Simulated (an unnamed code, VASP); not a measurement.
# One calculation of RuPt2, two programs

```xyz
3
Lattice="4.6261 0.0000 0.0000 -2.3130 4.0063 0.0000 0.0000 0.0000 2.6397" Properties=species:S:1:pos:R:3 pbc="T T T"
Ru    0.0000    0.0000    0.0000
Pt    0.0000    2.6709    0.0000
Pt    2.3130    1.3354    0.0000
```

Alike in both runs: task relaxation of cell and atoms; functional PBE; k mesh 12 × 12 × 18; occupations gaussian, width 0.1 eV; no spin polarisation.

```csv
,VASP,unnamed code
version,VASP 6.6.1,unnamed code
potentials or method,"VASP PAW PBE potentials, release 64 (Ru_pv, Pt)","scalar-relativistic, plane waves, PAW"
plane-wave cutoff (eV),600,420
valence electrons in the cell,34,52
```

|  | VASP | unnamed code | unnamed code less VASP |
| --- | --- | --- | --- |
| gap on the k mesh at the Fermi level, each at its own relaxed structure (eV) | none | none | - |
| relaxed volume (Å³/atom) | 16.23 | 16.25 | +0.025 |
| relaxed length of the cell vector where the two differ most in proportion (Å) | 2.607 | 2.609 | +0.0018 |

A gap of «none» marks a metal or a gap that the smearing closes. VASP's potentials hold 34 valence electrons a cell and the unnamed code's 52, so a difference there can come from the potentials and not from the codes.

Neither program's run includes spin-orbit coupling.

Run times:

- unnamed code: 41 s of wall time on 1 thread of an Intel Xeon 6975P-C (Granite Rapids), started by `dft run input.yaml --threads 1 --pin off --max-ram 2560MiB --backend cpu --events-out ev --progress --plain --runs-dir out`.

Each run was timed once on a host shared with other jobs, which can slow it. The unnamed code's time covers its whole relaxation, of 6 steps. The unnamed code was a development build. These times show the scale of the cost.
